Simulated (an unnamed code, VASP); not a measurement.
**PbS in VASP and in the unnamed code**

```
Pb S
1.0
     2.13400   -6.14698    0.00000
     2.13400    6.14698    0.00000
     0.00000    0.00000    4.39052
Pb S
2 2
Direct
  0.86944 0.13056 0.75000
  0.13056 0.86944 0.25000
  0.64520 0.35480 0.75000
  0.35480 0.64520 0.25000
```

Alike in both runs: task single point; functional r2SCAN; k mesh 6 × 6 × 6; no spin polarisation.

|  | VASP | unnamed code |
| --- | --- | --- |
| version | VASP 6.6.1 | unnamed code |
| potentials or method | VASP PAW PBE potentials, release 64 (Pb_d, S), cutoff 520 eV | plane waves, PAW |
| occupations | gaussian, width 0.01 eV | fixed |
| valence electrons in the cell | 40 | 40 |

|  | VASP | unnamed code | unnamed code less VASP |
| --- | --- | --- | --- |
| pressure (GPa) | -3.7 | -3.7 | +0.01 |

VASP's potentials were made for PBE, not for r2SCAN.

Spin-orbit coupling is off throughout.
